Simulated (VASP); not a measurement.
# TaTeSe in VASP: relaxation of the atoms with PBE+D3(BJ)

Aim: the relaxation of the atoms of TaTeSe with PBE+D3(BJ).

Program: VASP 6.6.1. These are calculated values, not measurements. Logs are shortened: lines on timing, memory, paths and dates and some standing lists are left out, and cuts for length are marked.

## Step 1: The cell of the first run

The cell holds a slab with vacuum, 3 atoms: a = 3.478 Å, b = 3.532 Å, c = 32.000 Å, α = 90.00°, β = 90.00°, γ = 119.50°.

## Step 2: Relaxation of the atoms, PBE+D3(BJ) (strain along x -0.020)

Input file INCAR:

```
SYSTEM = TaTeSe
PREC = Accurate ; ENCUT = 520
EDIFF = 1E-6 ; ISMEAR = 0
SIGMA = 0.1 ; LREAL = .FALSE.
LASPH = .TRUE. ; NELM = 100
ALGO = Normal ; ISIF = 2
LWAVE = .FALSE. ; LCHARG = .FALSE.
LDIPOL = .TRUE. ; IDIPOL = 3
DIPOL = 0.5 0.5 0.500 ; GGA = PE
IVDW = 12 ; IBRION = 2
NSW = 60 ; EDIFFG = -0.01
LUSENCCL = .FALSE.
```

Input file KPOINTS:

```
regular mesh
0
G
  15 15 1
  0 0 0
```

Input file POSCAR:

```
TaTeSe
1.0
    3.4781820473      0.0000000000      0.0000000000
   -1.7390910237      3.0736673591      0.0000000000
    0.0000000000      0.0000000000     32.0000000000
Ta Se Te
1 1 1
Direct
    0.0000000000      0.0000000000      0.5031628330
    0.3333333333      0.6666666667      0.5531095413
    0.6666666667      0.3333333333      0.4437276258
```

Potentials or basis: VASP PAW PBE potentials, release 64 (Ta_pv, Se, Te).

Run with:

```console
cat potpaw_PBE.64/Ta_pv/POTCAR potpaw_PBE.64/Se/POTCAR potpaw_PBE.64/Te/POTCAR > POTCAR
mpirun -np 1 vasp_std > vasp.out
```

OUTCAR:

```text
SYSTEM = TaTeSe
   PREC = Accurate
   ENCUT = 520
   EDIFF = 1E-6
   ISMEAR = 0
   LREAL = .FALSE.
   LASPH = .TRUE.
   NELM = 100
   ISIF = 2
   GGA = PE
   IVDW = 12
   IBRION = 2
   NSW = 60
   EDIFFG = -0.01
 IVDW          = 12

 ion  position               nearest neighbor table
   1  0.000  0.000  0.503-   2 2.57   2 2.57   2 2.60   3 2.77   3 2.77   3 2.80
   2  0.333  0.667  0.553-   1 2.57   1 2.57   1 2.60
   3  0.667  0.333  0.444-   1 2.77   1 2.77   1 2.80

  LATTYP: Found a base centered orthorhombic cell.
 ALAT       =     3.4781820473
 B/A-ratio  =     1.7673987832
 C/A-ratio  =     9.2002084896

  Lattice vectors:

 A1 = (   1.7390910237,  -3.0736673591,   0.0000000000)
 A2 = (   1.7390910236,   3.0736673591,   0.0000000000)
 A3 = (   0.0000000000,   0.0000000000,  32.0000000000)

Analysis of symmetry for initial positions (statically):
=====================================================================
 Subroutine PRICEL returns:
 Original cell was already a primitive cell.

 Routine SETGRP: Setting up the symmetry group for a
 base centered orthorhombic supercell.

 Subroutine GETGRP returns: Found  2 space group operations
 (whereof  2 operations were pure point group operations)
 out of a pool of  8 trial point group operations.

The static configuration has the point symmetry C_1h.

Analysis of symmetry for dynamics (positions and initial velocities):
=====================================================================
 Subroutine PRICEL returns:
 Original cell was already a primitive cell.

 Routine SETGRP: Setting up the symmetry group for a
 base centered orthorhombic supercell.

 Subroutine GETGRP returns: Found  2 space group operations
 (whereof  2 operations were pure point group operations)
 out of a pool of  8 trial point group operations.

The dynamic configuration has the point symmetry C_1h.

 Subroutine INISYM returns: Found  2 space group operations
 (whereof  2 operations are pure point group operations),
 and found     1 'primitive' translations

----------------------------------------------------------------------------------------

                                     Primitive cell

  volume of cell :     342.1048

  direct lattice vectors                    reciprocal lattice vectors
     3.478182047  0.000000000  0.000000000     0.287506515  0.162672125 -0.000000000
    -1.739091024  3.073667359  0.000000000     0.000000000  0.325344249  0.000000000
     0.000000000  0.000000000 32.000000000     0.000000000 -0.000000000  0.031250000

  length of vectors
     3.478182047  3.531553288 32.000000000     0.330336520  0.325344249  0.031250000

  position of ions in fractional coordinates (direct lattice)
     0.000000000  0.000000000  0.503162833
     0.333333333  0.666666667  0.553109541
     0.666666667  0.333333333  0.443727626

  ion indices of the primitive-cell ions
   primitive index   ion index
                 1           1
                 2           2
                 3           3

----------------------------------------------------------------------------------------

 KPOINTS: regular mesh

Automatic generation of k-mesh.
 Grid dimensions read from file:
 generate k-points for:   15   15    1

 Generating k-lattice:

  Cartesian coordinates                     Fractional coordinates (reciprocal lattice)
     0.019167101  0.010844808 -0.000000000     0.066666667  0.000000000  0.000000000
     0.000000000  0.021689617  0.000000000     0.000000000  0.066666667  0.000000000
     0.000000000 -0.000000000  0.031250000     0.000000000  0.000000000  1.000000000

  Length of vectors
     0.022022435  0.021689617  0.031250000

  Shift w.r.t. Gamma in fractional coordinates (k-lattice)
     0.000000000  0.000000000  0.000000000

 Subroutine IBZKPT returns following result:
 ===========================================

 Found     64 irreducible k-points:

 Following reciprocal coordinates:
            Coordinates               Weight
  0.000000  0.000000  0.000000      1.000000
  0.066667  0.000000  0.000000      4.000000
  0.133333  0.000000  0.000000      4.000000
  0.200000  0.000000  0.000000      4.000000
  0.266667  0.000000  0.000000      4.000000
  0.333333  0.000000  0.000000      4.000000
[... 16 lines left out ...]
  0.000000  0.133333  0.000000      2.000000
  0.066667  0.133333  0.000000      4.000000
 [... further k-points ...]
   k-points           NKPTS =     64   k-points in BZ     NKDIM =     64   number of bands    NBANDS=     15
   number of dos      NEDOS =    301   number of ions     NIONS =      3
   total plane-waves  NPLWV = 188160
   dimension x,y,z NGX =    28 NGY =   28 NGZ =  240
   dimension x,y,z NGXF=    56 NGYF=   56 NGZF=  480
   ions per type =               1   1   1
   NGX,Y,Z   is equivalent  to a cutoff of  13.38, 13.18, 12.47 a.u.
   NGXF,Y,Z  is equivalent  to a cutoff of  26.77, 26.36, 24.94 a.u.
 SYSTEM =  TaTeSe
   PREC   = accura    normal or accurate (medium, high low for compatibility)
   ISTART =      0    job   : 0-new  1-cont  2-samecut
   ICHARG =      2    charge: 1-file 2-atom 10-const
   ISPIN  =      1    spin polarized calculation?
   LNONCOLLINEAR =      F non collinear calculations
   LSORBIT =      F    spin-orbit coupling
   LASPH  =      T    aspherical Exc in radial PAW
   ENCUT  =  520.0 eV  38.22 Ry    6.18 a.u.   6.47  6.57 59.50*2*pi/ulx,y,z
   NELM   =    100;   NELMIN=  2; NELMDL= -5     # of ELM steps
   EDIFF  = 0.1E-05   stopping-criterion for ELM
   LREAL  =      F    real-space projection
   EDIFFG = -.1E-01   stopping-criterion for IOM
   NSW    =     60    number of steps for IOM
   IBRION =      2    ionic relax: 0-MD 1-quasi-New 2-CG
   NFREE  =      1    steps in history (QN), initial steepest desc. (CG)
   ISIF   =      2    stress and relaxation
   ISYM   =      2    0-nonsym 1-usesym 2-fastsym
   POTIM  = 0.5000    time-step for ionic-motion
   TEBEG  =    0.0;   TEEND  =   0.0 temperature during run
   PSTRESS=    0.0 pullay stress
   NELECT =      23.0000    total number of electrons
   NUPDOWN=      -1.0000    fix difference up-down
   EMIN   =  10.00;   EMAX   =-10.00  energy-range for DOS
   EFERMI =   0.00;   METHOD = LEGACY
   ISMEAR =     0;   SIGMA  =   0.10  broadening in eV -4-tet -1-fermi 0-gaus
   EFERMI_NEDOS =   21; number of points for ismear=-14 and -15
   IALGO  =     38    algorithm
   IMIX   =      4    mixing-type and parameters
     AMIX     =   0.40;   BMIX     =  1.00
     AMIX_MAG =   1.60;   BMIX_MAG =  1.00
  volume/ion in A,a.u.               =     114.03       769.55
  Fermi-wavevector in a.u.,A,eV,Ry     =   0.665678  1.257950  6.029117  0.443128
  Thomas-Fermi vector in A             =   1.739747
   LORBIT       =      0    0 simple, 1 ext, 2 COOP (PROOUT), +10 PAW based schemes
   GGA     = PE    functional components
   LHFCALC =     F    Hartree Fock is set to
   AEXX    =    0.0000 exact exchange contribution
   IVDW    =    12    specifies the selected vdW correction
   LEPSILON=     F    determine dielectric tensor
   LRPA    =     F    only Hartree local field effects (RPA)
 conjugate gradient relaxation of ions
 non-spin polarized calculation
 Gauss-broadening in eV      SIGMA  =   0.10
  energy-cutoff  :      520.00
  volume of cell :      342.10
 maximum number of plane-waves:      9323
 NGX is ok and might be reduce to    28
   NGX = 13   NGY = 13   NGZ =119

--------------------------------------- Ionic step        1  -------------------------------------------

 number of electron      23.0000002 magnetization

 Free energy of the ion-electron system (eV)
  ---------------------------------------------------
  ext. energy  EPLUGINS =         0.00000000
  ---------------------------------------------------
  free energy    TOTEN  =       -20.01338066 eV

  energy without entropy =      -19.99766667  energy(sigma->0) =      -20.00552367

------------------------ aborting loop because EDIFF is reached ----------------------------------------

 Edisp (eV)   -1.04393

 E8    (eV) :    -0.5159

  FORCE on cell =-STRESS in cart. coord.  units (eV):
  Direction    XX          YY          ZZ          XY          YZ          ZX
  --------------------------------------------------------------------------------------
  -------------------------------------------------------------------------------------
  Total       1.41984     0.51422     0.86757    -0.00000    -0.27818     0.00000
  in kB       6.64954     2.40824     4.06309    -0.00000    -1.30279     0.00000
  external pressure =        4.37 kB  Pullay stress =        0.00 kB

 VOLUME and BASIS-vectors are now :
 -----------------------------------------------------------------------------
  energy-cutoff  :      520.00
  volume of cell :      342.10
      direct lattice vectors                 reciprocal lattice vectors
     3.478182047  0.000000000  0.000000000     0.287506515  0.162672125 -0.000000000
    -1.739091024  3.073667359  0.000000000     0.000000000  0.325344249  0.000000000
     0.000000000  0.000000000 32.000000000     0.000000000 -0.000000000  0.031250000
[... 247 lines left out ...]
 POSITION                                       TOTAL-FORCE (eV/Angst)
 -----------------------------------------------------------------------------------
     -0.00000      0.00180     16.09989         0.000000     -0.003493     -0.013081
     -0.00000      2.03776     17.72088         0.000000     -0.012266      0.001112
      1.73909      1.03411     14.17923        -0.000000      0.015759      0.011969
 -----------------------------------------------------------------------------------
    total drift:                                0.000000     -0.000015     -0.000200

  FREE ENERGIE OF THE ION-ELECTRON SYSTEM (eV)
  ---------------------------------------------------
  free  energy   TOTEN  =       -21.0634057817 eV

  energy  without entropy=      -21.0476749732  energy(sigma->0) =      -21.05554038

--------------------------------------- Ionic step        8  -------------------------------------------

 number of electron      23.0000000 magnetization

 dipolmoment           0.000000      0.000000      0.030489 electrons x Angstroem

 Free energy of the ion-electron system (eV)
  ---------------------------------------------------
  ext. energy  EPLUGINS =         0.00000000
  ---------------------------------------------------
  free energy    TOTEN  =       -20.02414810 eV

  energy without entropy =      -20.00841202  energy(sigma->0) =      -20.01628006

 E-fermi :  -2.2382     XC(G=0):  -2.5210

 val. band max:       -2.2541845364   @ k =   0.0000   0.0667   0.0000
 cond. band min:      -2.2348832807   @ k =   0.3333   0.1333   0.0000
 fundamental gap:      0.0193012557
 Fermi energy:        -2.2382327004

 k-point     1 :       0.0000    0.0000    0.0000
  band No.  band energies     occupation
      1     -37.3394      2.00000
      2     -37.3170      2.00000
      3     -37.2961      2.00000
      4     -16.4070      2.00000
      5     -14.8827      2.00000
      6      -8.1607      2.00000
      7      -4.9776      2.00000
      8      -4.9204      2.00000
      9      -4.7926      2.00000
     10      -2.2899      1.53474
     11      -2.0555      0.00976
     12      -1.8676      0.00000
     13      -1.5010      0.00000
     14      -1.3288      0.00000
     15       1.2012      0.00000
[... 397 lines left out ...]
 k-point    24 :       0.0667    0.1333    0.0000
  band No.  band energies     occupation
      1     -37.3805      2.00000
      2     -37.3298      2.00000
      3     -37.2882      2.00000
      4     -16.0881      2.00000
      5     -14.6001      2.00000
      6      -7.6538      2.00000
      7      -6.1333      2.00000
      8      -4.8412      2.00000
      9      -4.3948      2.00000
     10      -4.0675      2.00000
     11      -3.0973      2.00000
     12      -2.2306      0.91380
     13      -1.0480      0.00000
     14      -0.6818      0.00000
     15       0.8216      0.00000

 [... further k-points ...]

------------------------ aborting loop because EDIFF is reached ----------------------------------------

 vacuum level on the upper side and lower side of the slab       (xc-potential included)         0.216        -0.286

 Edisp (eV)   -1.03930

 E8    (eV) :    -0.5135

  FORCE on cell =-STRESS in cart. coord.  units (eV):
  Direction    XX          YY          ZZ          XY          YZ          ZX
  --------------------------------------------------------------------------------------
  -------------------------------------------------------------------------------------
  Total       0.84219     0.16051    -0.01141    -0.00000    -0.00532     0.00000
  in kB       3.94421     0.75171    -0.05346    -0.00000    -0.02493     0.00000
  external pressure =        1.55 kB  Pullay stress =        0.00 kB

 VOLUME and BASIS-vectors are now :
 -----------------------------------------------------------------------------
  energy-cutoff  :      520.00
  volume of cell :      342.10
      direct lattice vectors                 reciprocal lattice vectors
     3.478182047  0.000000000  0.000000000     0.287506515  0.162672125 -0.000000000
    -1.739091024  3.073667359  0.000000000     0.000000000  0.325344249  0.000000000
     0.000000000  0.000000000 32.000000000     0.000000000 -0.000000000  0.031250000

 POSITION                                       TOTAL-FORCE (eV/Angst)
 -----------------------------------------------------------------------------------
     -0.00000      0.00153     16.09948         0.000000     -0.004109     -0.001048
     -0.00000      2.03525     17.72064        -0.000000      0.002609      0.000117
      1.73909      1.03689     14.17988        -0.000000      0.001501      0.000931
 -----------------------------------------------------------------------------------
    total drift:                               -0.000000      0.000009     -0.000198

  FREE ENERGIE OF THE ION-ELECTRON SYSTEM (eV)
  ---------------------------------------------------
  free  energy   TOTEN  =       -21.0634510712 eV

  energy  without entropy=      -21.0477149858  energy(sigma->0) =      -21.05558303

 reached required accuracy - stopping structural energy minimisation

 vacuum level on the upper side and lower side of the slab         2.441         1.925
```

Run time: 8.8 min. Hardware: 1 × NVIDIA H100 80GB with 1 thread of AMD EPYC 7R13 (Zen 3), shared host; peak memory 1.7 GiB.

What came out:

```
Free energy                  : -21.0635 eV
Energy gained by relaxing    : 2.0 meV/atom
Ionic steps                  : 8
Largest force after relaxing : 0.004 eV/Å
Band gap on the k mesh       : zero (an odd number of electrons rules out a gap without spin polarisation)
Dispersion energy per atom   : -0.346 eV
```

Forces on the atoms (eV/Å):
```
Ta   0.000 -0.004 -0.001
Se   0.000  0.003  0.000
Te   0.000  0.002  0.001
```

The path:
| step | energy change (eV) | largest force (eV/Å) | pressure (GPa) |
| --- | --- | --- | --- |
| 1 | 0.0000 | 0.2909 | 0.44 |
| 2 | -0.0049 | 0.1185 | 0.27 |
| 3 | -0.0058 | 0.0600 | 0.15 |
| 4 | -0.0058 | 0.0576 | 0.15 |
| 5 | -0.0060 | 0.0359 | 0.15 |
| 6 | -0.0060 | 0.0331 | 0.15 |
| 7 | -0.0061 | 0.0198 | 0.15 |
| 8 | -0.0061 | 0.0042 | 0.15 |

Final structure:
```xyz
3
Lattice="3.4782 0.0000 0.0000 -1.7391 3.0737 0.0000 0.0000 0.0000 32.0000" Properties=species:S:1:pos:R:3 pbc="T T T"
Ta    0.0000    0.0015   16.0995
Se    0.0000    2.0352   17.7206
Te    1.7391    1.0369   14.1799
```

Levels at points of the mesh, in eV from the Fermi level:
```csv
k point,band 9,band 10,band 11,band 12,band 13,band 14
"(0.00, 0.00, 0.00)",-2.55,-0.05,0.18,0.37,0.74,0.91
```

Caveat: the cell differs from its parent crystal (strain along x -0.020); spin-orbit coupling is left out, which moves the levels of the heavy elements.
